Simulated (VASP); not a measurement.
Input of a VASP 6.6.1 run:

INCAR

```
SYSTEM = AgCl
PREC = Accurate
ENCUT = 520
EDIFF = 1E-6
ISMEAR = 0
SIGMA = 0.02
LREAL = .False.
LASPH = .True.
NELM = 60
ALGO = Normal
ISIF = 2
LWAVE = .False.
LCHARG = .True.
GGA = PS
LELF = .True.
LVHAR = .True.
NBANDS = 16
```

Contents of KPOINTS:

```
Automatic mesh
0
Gamma
  8 8 8
  0 0 0
```

Contents of POSCAR:

```
AgCl
1.0
    0.0000000000      2.6909261025      2.6909261025
    2.6493288525      0.0000000000      2.6909261025
    2.6493288525      2.6909261025      0.0000000000
Ag Cl
1 1
Direct
    0.5000000000      0.5000000000      0.5000000000
    0.0000000000      0.0000000000      0.0000000000
```

Potentials or basis: VASP PAW PBE potentials, release 64 (Ag, Cl).

Command:

```console
$ cat potpaw_PBE.64/Ag/POTCAR potpaw_PBE.64/Cl/POTCAR > POTCAR
$ mpirun -np 1 vasp_std > vasp.out
```

(1) What does it give for the band gap on the k mesh?

(2) What does it give for the pressure?

Answers

(1) 0.68 eV (least direct gap 3.43 eV).

(2) 3.3 GPa.

Caveat: the cell differs from its parent crystal (strained); the cell stands under pressure; semilocal functionals underestimate gaps, and a narrow one can read as zero; the PAW data sets were made with another functional, which shifts forces and pressure a little.

Run time: the PBEsol single point behind this (2 atoms in its input) took 31 s (wall time) on one MPI rank of Intel Xeon Platinum 8259CL (Skylake/Cascade Lake). The host was shared, so the time is rough.
